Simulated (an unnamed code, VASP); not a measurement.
Two plane-wave programs on GaN

```
Ga N
1.0
     0.00000    2.25350    2.25350
     2.25350    0.00000    2.25350
     2.25350    2.25350    0.00000
Ga N
1 1
Direct
  0.00000 0.00000 0.00000
  0.75000 0.75000 0.75000
```

Alike in both runs: task single point; functional r2SCAN; k mesh 10 × 10 × 10; occupations gaussian, width 0.2 eV; no spin polarisation.

```csv
,VASP,unnamed code
version,VASP 6.6.1,unnamed code
potentials or method,"VASP PAW PBE potentials, release 64 (Ga_d, N_h)","scalar-relativistic, plane waves, PAW"
plane-wave cutoff (eV),1460,500
valence electrons in the cell,18,18
```

The unnamed code gave:

* gap on the k mesh at the Fermi level (eV): 2.13
* least direct gap on the mesh (eV): 2.13
* pressure (GPa): -1.2

Problem. Estimate VASP's values.

Solution. gap on the k mesh at the Fermi level (eV): 2.12; least direct gap on the mesh (eV): 2.12; pressure (GPa): -0.1.

VASP's potentials were made for PBE, not for r2SCAN.

Run times:

|  | VASP | unnamed code |
| --- | --- | --- |
| wall time | not given | 2.3 s |
| run on | 1 core | 1 thread |
| processor | Intel Xeon 6975P-C (Granite Rapids) | Intel Xeon Platinum 8488C (Sapphire Rapids) |
| launch command | `mpirun -np 1 vasp_std > vasp.out` | `dft run input.yaml --threads 1 --pin off --max-ram 2560MiB --backend cpu --events-out ev --progress --plain --runs-dir out` |

Each time is that of a single run on a shared host, so it is rough. A run may also have computed things that aren't shown. The unnamed code was a development build.
